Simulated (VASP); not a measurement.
Write the native input for VASP 6.6.1 that does the following.

```yaml
Task: single point
Functional: r2SCAN
Potentials_or_basis: VASP PAW PBE potentials, release 64 (Hg)
Cutoff: 520 eV
k_mesh: 5 × 5 × 5
Occupations: fermi-dirac, width 0.1 eV
Spin: no spin polarisation
Dipole_correction: no
Further_INCAR_settings: ALGO = Normal; EDIFF = 1e-06; NBANDS = 12
```

The system is Hg.

```
CELL_PARAMETERS angstrom
3.00886 0.00000 0.00000
0.00000 3.00886 0.00000
0.00000 0.00000 3.00886
ATOMIC_POSITIONS crystal
Hg 0.00000 0.00000 0.00000
```

These files were run (other wordings do the same):

POSCAR

```
Hg
1.0
    3.0088626820      0.0000000000      0.0000000000
    0.0000000000      3.0088626820      0.0000000000
    0.0000000000      0.0000000000      3.0088626820
Hg
1
Direct
    0.0000000000      0.0000000000      0.0000000000
```

INCAR.step1

```
SYSTEM = Hg
PREC     = Accurate       ! precision mode
ENCUT    = 520            ! plane-wave cutoff, eV
ISMEAR   = -1             ! smearing method
SIGMA    = 0.1            ! smearing width, eV
LREAL    = .False.        ! projectors in reciprocal space
LASPH    = .True.         ! aspherical terms in the spheres
NELM     = 80             ! most SCF steps
NBANDS   = 12             ! bands
GGA      = PE             ! functional
ALGO     = Normal         ! electronic algorithm
EDIFF    = 1E-4           ! SCF threshold, eV
LWAVE    = .True.         ! write WAVECAR
LCHARG   = .False.        ! write CHGCAR
```

INCAR.step2

```
SYSTEM = Hg
PREC     = Accurate       ! precision mode
ENCUT    = 520            ! plane-wave cutoff, eV
EDIFF    = 1E-6           ! SCF threshold, eV
ISMEAR   = -1             ! smearing method
SIGMA    = 0.1            ! smearing width, eV
LREAL    = .False.        ! projectors in reciprocal space
LASPH    = .True.         ! aspherical terms in the spheres
NELM     = 80             ! most SCF steps
ALGO     = Normal         ! electronic algorithm
ISIF     = 2              ! what is computed and relaxed
LWAVE    = .False.        ! write WAVECAR
LCHARG   = .False.        ! write CHGCAR
METAGGA  = R2SCAN         ! meta-GGA
LMIXTAU  = .True.       
NBANDS   = 12             ! bands
ISTART   = 1
```

KPOINTS

```
Automatic mesh
0
Gamma
  5 5 5
  0 0 0
```

Potentials or basis: VASP PAW PBE potentials, release 64 (Hg).

Launch:

```bash
$ cat potpaw_PBE.64/Hg/POTCAR > POTCAR
$ cp INCAR.step1 INCAR
$ mpirun -np 1 vasp_std > vasp.out
$ cp INCAR.step2 INCAR
$ mpirun -np 1 vasp_std > vasp.out
```

It gave:

* Pressure: 0.1 GPa
* Band gap on the k mesh: zero (bands 6 and 7 overlap by 0.50 eV)

Caveat: the k points lie up to 0.42 Å⁻¹ apart; the PAW data sets were made with another functional, which shifts forces and pressure a little; spin-orbit coupling is left out, which moves the levels of the heavy elements.

It took 10 s on 1 thread of Intel Xeon 8481C, with other jobs on the host, peak memory 0.14 GiB.
